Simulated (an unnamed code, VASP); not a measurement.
One calculation of Al8CN8O, two programs

Contents of INCAR:

```
PREC = Accurate ; ENCUT = 520
EDIFF = 1E-6 ; ISMEAR = 0
SIGMA = 0.05 ; LREAL = Auto
LASPH = True ; NELM = 80
ALGO = Normal ; ISIF = 2
LWAVE = False ; LCHARG = False
LDIPOL = True ; IDIPOL = 3
DIPOL = 0.5 0.5 0.283 ; GGA = PE
IVDW = 12 ; NBANDS = 52
```

File KPOINTS:

```
Automatic mesh
0
Gamma
  5 6 1
```

POSCAR

```
Al8CN8O
1.0
    6.2178778036      0.0000000000      0.0000000000
    0.0000000000      4.9778061990      0.0000000000
    0.0000000000      0.0000000000     22.5112415694
Al N O C
8 8 1 1
Direct
    0.0000000000      0.9984444692      0.1776889999
    0.5000000000      0.9984444692      0.1776889999
    0.2500000000      0.4984444692      0.2175567856
    0.7500000000      0.4984444692      0.2175567856
    0.2500000000      0.9927115318      0.3022344925
    0.7500000000      0.9927115318      0.3022344925
    0.0000000000      0.4640676857      0.3273535400
    0.5000000000      0.4640676857      0.3273535400
    0.0000000000      0.6165555308      0.1776889999
    0.5000000000      0.6165555308      0.1776889999
    0.2500000000      0.1165555308      0.2175567856
    0.7500000000      0.1165555308      0.2175567856
    0.2500000000      0.6144481549      0.3009744962
    0.7500000000      0.6144481549      0.3009744962
    0.0000000000      0.1109285716      0.3358873630
    0.5000000000      0.1109285716      0.3358873630
    0.0000000000      0.8609285716      0.4647118879
    0.0000000000      0.8609285716      0.5157974754
```

Input for the unnamed code:

```yaml
crystal:
  lattice:
    - [6.2178778036, 0.0, 0.0]
    - [0.0, 4.977806199, 0.0]
    - [0.0, 0.0, 22.5112415694]
  atoms:
    - { symbol: Al, position: [0.0, 0.9984444692, 0.1776889999] }
    - { symbol: Al, position: [0.5, 0.9984444692, 0.1776889999] }
    - { symbol: "N", position: [0.0, 0.6165555308, 0.1776889999] }
    - { symbol: "N", position: [0.5, 0.6165555308, 0.1776889999] }
    - { symbol: Al, position: [0.25, 0.4984444692, 0.2175567856] }
    - { symbol: Al, position: [0.75, 0.4984444692, 0.2175567856] }
    - { symbol: "N", position: [0.25, 0.1165555308, 0.2175567856] }
    - { symbol: "N", position: [0.75, 0.1165555308, 0.2175567856] }
    - { symbol: Al, position: [0.25, 0.9927115318, 0.3022344925] }
    - { symbol: Al, position: [0.75, 0.9927115318, 0.3022344925] }
    - { symbol: "N", position: [0.25, 0.6144481549, 0.3009744962] }
    - { symbol: "N", position: [0.75, 0.6144481549, 0.3009744962] }
    - { symbol: Al, position: [0.0, 0.4640676857, 0.32735354] }
    - { symbol: Al, position: [0.5, 0.4640676857, 0.32735354] }
    - { symbol: "N", position: [0.0, 0.1109285716, 0.335887363] }
    - { symbol: "N", position: [0.5, 0.1109285716, 0.335887363] }
    - { symbol: O, position: [0.0, 0.8609285716, 0.4647118879] }
    - { symbol: C, position: [0.0, 0.8609285716, 0.5157974754] }
basis:
  ecutwfc: 420
kpoints:
  mp_grid: { grid: [5, 6, 1] }
hamiltonian:
  xc: pbe
  pseudopotentials: { kind: paw, paw: { folder: soft_1 } }
  dispersion: d3bj
scf:
  occupations: { method: gaussian, width: 0.05 }
output:
  forces: true
  eigenvalues: true
efield:
  axis: 3
  dipole_correction: true
  ramp_width: 0.04
```

Alike in both runs: task single point; functional PBE; dispersion D3(BJ); k mesh 5 × 6 × 1; occupations gaussian, width 0.05 eV; no spin polarisation.

|  | VASP | unnamed code |
| --- | --- | --- |
| version | VASP 6.6.1 | unnamed code |
| potentials or method | VASP PAW PBE potentials, release 64 (Al, N, O, C) | scalar-relativistic, plane waves, PAW |
| plane-wave cutoff (eV) | 520 | 420 |
| valence electrons in the cell | 74 | 74 |

```csv
,VASP,unnamed code,unnamed code less VASP
gap on the k mesh at the Fermi level (eV),1.43,1.44,+0.008
least direct gap on the mesh (eV),1.45,1.45,+0.005
rms of the force components (eV/Å),0.721,0.768,+0.0470
```

Noted on VASP's run: the standard files for N, O and F lose accuracy on very short bonds.

Time and hardware:

|  | unnamed code | VASP |
| --- | --- | --- |
| wall time | 30 s | not given |
| run on | 1 thread | 1 core |
| processor | AMD EPYC 9R45 (Zen 5) | Intel Xeon Platinum 8488C (Sapphire Rapids) |
| launch command | `dft run input.yaml --threads 1 --pin off --max-ram 3072MiB --backend cpu --events-out ev --progress --plain --runs-dir out` | `mpirun -np 1 vasp_std > vasp.out` |

Each run was timed once on a shared host, so it is rough. A run may also have computed things that aren't shown. The unnamed code was a development build.
